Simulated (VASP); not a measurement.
**Si: single point with PBE**

System: Si.

```
Si
1.0
     7.95603    0.00000    0.00000
     0.00000    7.95603    0.00000
     0.00000    0.00000    4.45903
Si
4
Direct
  0.10905 0.60905 0.00000
  0.39095 0.10905 0.00000
  0.60905 0.89095 0.00000
  0.89095 0.39095 0.00000
```

| Property | Result |
| --- | --- |
| Program | VASP 6.6.1 |
| Task | single point |
| Functional | PBE |
| Potentials or basis | VASP PAW PBE potentials, release 64 (Si) |
| Cutoff | 400 eV |
| k mesh | 4 × 4 × 8 |
| Occupations | gaussian, width 0.1 eV |
| Spin | collinear spin |
| Starting moments | [1.0, 1.0, 1.0, 1.0] μB |
| Dipole correction | no |
| Further INCAR settings | ALGO = Normal; EDIFF = 1e-06; NBANDS = 20 |

```yaml
Pressure: -3.0 GPa
Largest_force: 1.458 eV/Å
Net_moment: 1.34 μB per cell
Site_moments: Si +0.10 μB
Valence_electrons_inside_the_program's_atomic_spheres: Si 1.51
```

Forces on the atoms (eV/Å):
```
Si  -1.031 -1.031  0.000
Si   1.031 -1.031  0.000
Si  -1.031  1.031  0.000
Si   1.031  1.031  0.000
```

Stress tensor (GPa, compression positive):
```
-3.40  0.00  0.00
 0.00 -3.40  0.00
 0.00  0.00 -2.29
```

Levels at points of the mesh, in eV from the Fermi level:
Spin up:
```tsv
k point	band 4	band 5	band 6	band 7	band 8	band 9	band 10	band 11	band 12	band 13
(0.00, 0.00, 0.00)	-4.93	-0.75	-0.66	-0.64	-0.64	0.56	0.71	0.79	2.20	2.73
(0.50, 0.00, 0.00)	-4.93	-1.20	-1.20	-0.01	-0.01	0.67	0.67	1.46	1.46	2.73
(0.50, 0.50, 0.00)	-4.96	-0.67	-0.67	-0.65	-0.65	0.68	0.68	1.58	1.58	2.71
(0.00, 0.00, 0.50)	-4.68	-1.19	-0.78	-0.47	-0.43	-0.35	-0.35	1.12	1.15	1.15
(0.50, 0.00, 0.50)	-4.67	-0.99	-0.99	-0.88	-0.88	0.19	0.19	1.16	1.16	1.77
(0.50, 0.50, 0.50)	-4.70	-0.98	-0.98	-0.41	-0.41	-0.36	-0.36	1.08	1.08	1.84
```
Spin down:
```
           k point  band 4  band 5  band 6  band 7  band 8  band 9  band 10  band 11  band 12  band 13
(0.00, 0.00, 0.00)   -4.67   -0.60   -0.52   -0.03   -0.03    0.72     0.94     1.15     2.80     2.86
(0.50, 0.00, 0.00)   -4.66   -0.88   -0.88    0.43    0.43    0.83     0.83     1.98     1.98     2.87
(0.50, 0.50, 0.00)   -4.69   -0.51   -0.51   -0.07   -0.07    0.83     0.83     2.11     2.11     2.85
(0.00, 0.00, 0.50)   -4.39   -1.07   -0.66   -0.32   -0.28    0.30     0.30     1.25     1.25     1.62
(0.50, 0.00, 0.50)   -4.39   -0.87   -0.87   -0.56   -0.56    0.67     0.67     1.26     1.26     2.32
(0.50, 0.50, 0.50)   -4.42   -0.86   -0.86   -0.26   -0.26    0.28     0.28     1.18     1.18     2.41
```

Wall time 6.7 min on 1 thread of Oxide Virtual Turin-like Processor, with other jobs on the host, peak memory 0.38 GiB.
